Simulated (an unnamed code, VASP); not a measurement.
## One calculation of MoS2, two programs

```
CELL_PARAMETERS angstrom
3.31247 0.00000 0.00000
-1.65624 2.86868 0.00000
0.00000 0.00000 14.44212
ATOMIC_POSITIONS crystal
Mo 0.66667 0.33333 0.25000
Mo 0.33333 0.66667 0.75000
S 0.66667 0.33333 0.64452
S 0.33333 0.66667 0.35548
S 0.66667 0.33333 0.85548
S 0.33333 0.66667 0.14452
```

Alike in both runs: task single point; functional PBE; k mesh 12 × 12 × 2; occupations gaussian, width 0.02 eV; no spin polarisation.

```csv
,VASP,unnamed code
version,VASP 6.6.1,unnamed code
potentials or method,"VASP PAW PBE potentials, release 64 (Mo_sv, S)","scalar-relativistic, plane waves, PAW"
plane-wave cutoff (eV),520,420
valence electrons in the cell,52,52
```

|  | VASP | unnamed code | unnamed code less VASP |
| --- | --- | --- | --- |
| gap on the k mesh at the Fermi level (eV) | 0.62 | 0.61 | -0.012 |
| least direct gap on the mesh (eV) | 1.29 | 1.28 | -0.003 |
| pressure (GPa) | -5.3 | -5.2 | +0.09 |
| traceless stress, the component that is largest in VASP (GPa) | 5.16 | 5.18 | +0.026 |
| rms of the force components (eV/Å) | 0.005 | 0.000 | -0.0046 |

Atom by atom the forces differ by 0.005 eV/Å (rms over components).

How long it took:

|  | VASP | unnamed code |
| --- | --- | --- |
| wall time | not given | 24 s |
| run on | 1 core | 1 thread |
| processor | Intel Xeon 6975P-C (Granite Rapids) | Intel Xeon Platinum 8259CL (Skylake/Cascade Lake) |
| launch command | `mpirun -np 1 vasp_std > vasp.out` | `dft run input.yaml --threads 1 --pin off --max-ram 2560MiB --backend cpu --events-out ev --progress --plain --runs-dir out` |

Each time is that of a single run on a shared host, so it is rough. A run may also have computed things that aren't shown. The unnamed code was a development build.
